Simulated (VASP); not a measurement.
Here is a VASP 6.6.1 calculation.

INCAR

```
ALGO = Normal
DIPOL = 0.5 0.5 0.284
EDIFF = 1E-6
ENCUT = 400
GGA = PS
GGA_COMPAT = F
IDIPOL = 3
ISIF = 2
ISMEAR = 0
IVDW = 12
LASPH = T
LCHARG = F
LDIPOL = T
LREAL = F
LWAVE = F
NBANDS = 20
NELM = 120
NELMDL = -8
PREC = Accurate
SIGMA = 0.03
```

The input KPOINTS:

```
k-points
0
Gamma
  12 12 1
```

Contents of POSCAR:

```
WSe2
1.0
    3.2404361243      0.0000000000      0.0000000000
   -1.6202180622      2.8063000030      0.0000000000
    0.0000000000      0.0000000000     30.5199999966
Se W
2 1
Direct
    0.6666666667      0.3333333333      0.2293367500
    0.6666666667      0.3333333333      0.3394705896
    0.3333333333      0.6666666667      0.2844036698
```

Potentials or basis: VASP PAW PBE potentials, release 64 (Se, W_sv).

Run with:

```console
$ cat potpaw_PBE.64/Se/POTCAR potpaw_PBE.64/W_sv/POTCAR > POTCAR
$ mpirun -np 1 vasp_std > vasp.out
```

Task: What does it give for the dispersion energy per atom?

Result: -0.292 eV.

Task: What does it give for the band gap on the k mesh?

Result: 1.65 eV (least direct gap 1.81 eV).

Task: What does it give for the largest force?

Result: 0.066 eV/Å.

Forces on the atoms (eV/Å):
```
Se   0.000  0.000 -0.066
Se   0.000  0.000  0.066
W    0.000  0.000  0.000
```

Caveat: the PAW data sets were made with another functional, which shifts forces and pressure a little; spin-orbit coupling is left out, which moves the levels of the heavy elements.

Cost: the PBEsol+D3(BJ) single point behind this (3 atoms in its input) took 2.1 min of wall time on one MPI rank of Intel Xeon (Emerald Rapids). The host was shared, so the time is rough.
